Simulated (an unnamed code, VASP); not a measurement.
K: VASP beside the unnamed code

```
K
1.0
     3.45988    0.00000    0.00000
    -1.72994    2.99634    0.00000
     0.00000    0.00000   11.30347
K
4
Cartesian
  0.0000 0.0000 0.0000
  0.0000 1.9976 2.8259
  0.0000 0.0000 5.6517
  1.7299 0.9988 8.4776
```

Alike in both runs: task relaxation of cell and atoms; functional PBE; k mesh 6 × 6 × 2; occupations gaussian, width 0.1 eV; no spin polarisation.

|  | VASP | unnamed code |
| --- | --- | --- |
| version | VASP 6.6.1 | unnamed code |
| potentials or method | VASP PAW PBE potentials, release 64 (K_sv) | scalar-relativistic, plane waves, PAW |
| plane-wave cutoff (eV) | 600 | 420 |
| valence electrons in the cell | 36 | 36 |

The unnamed code gave:

```
gap on the k mesh at the Fermi level, each at its own relaxed structure (eV)  : none
relaxed volume (Å³/atom)                                                      : 70.51
relaxed length of the cell vector where the two differ most in proportion (Å) : 4.674
```

Problem. What did VASP give for the same quantities?

Solution. gap on the k mesh at the Fermi level, each at its own relaxed structure (eV): none; relaxed volume (Å³/atom): 72.58; relaxed length of the cell vector where the two differ most in proportion (Å): 4.725.

A gap of «none» marks a metal or a gap that the smearing closes.

Noted on VASP's run: the volume moved by over 15 %.

How long it took:

- unnamed code: 24 s of wall time on 1 thread of an Arm Neoverse V2, started by `dft run input.yaml --threads 1 --pin off --max-ram 2560MiB --backend cpu --events-out ev --progress --plain --runs-dir out`.

Each time is that of a single run on a shared host, so it is rough. The unnamed code's time covers its whole relaxation, of 11 steps. The unnamed code was a development build. These times show the scale of the cost.
